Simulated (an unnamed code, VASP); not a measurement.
## Tl3S2 in VASP and in the unnamed code

```
Tl S
1.0
     2.10081    1.21290    9.44087
    -2.10081    1.21290    9.44087
     0.00000   -2.42581    9.44087
Tl S
3 2
Direct
  0.00000 0.00000 0.00000
  0.21264 0.21264 0.21264
  0.78736 0.78736 0.78736
  0.40157 0.40157 0.40157
  0.59843 0.59843 0.59843
```

Alike in both runs: functional PBE; k mesh 12 × 12 × 12; occupations gaussian, width 0.1 eV; no spin polarisation.

The unnamed code relaxed the structure, and its values are those at the end. VASP's run is a single point on that final structure, the one shown.

|  | VASP | unnamed code |
| --- | --- | --- |
| version | VASP 6.6.1 | unnamed code |
| potentials or method | VASP PAW PBE potentials, release 64 (Tl_d, S) | scalar-relativistic, plane waves, PAW |
| plane-wave cutoff (eV) | 520 | 420 |
| valence electrons in the cell | 51 | 51 |

```tsv
	VASP	unnamed code	unnamed code less VASP
gap on the k mesh at the Fermi level (eV)	none	none	-
pressure (GPa)	0.0	0.0	+0.05
```

A gap of «none» marks a metal or a gap that the smearing closes.

Spin-orbit coupling is off throughout.

Time and hardware:

- unnamed code: 204 s of wall time on 1 thread of an Arm Neoverse V2, started by `dft run input.yaml --threads 1 --pin off --max-ram 2560MiB --backend cpu --events-out ev --progress --plain --runs-dir out`.

Each run was timed once on a shared host, so it is rough. The unnamed code's time covers its whole relaxation, of 6 steps. The unnamed code was a development build.
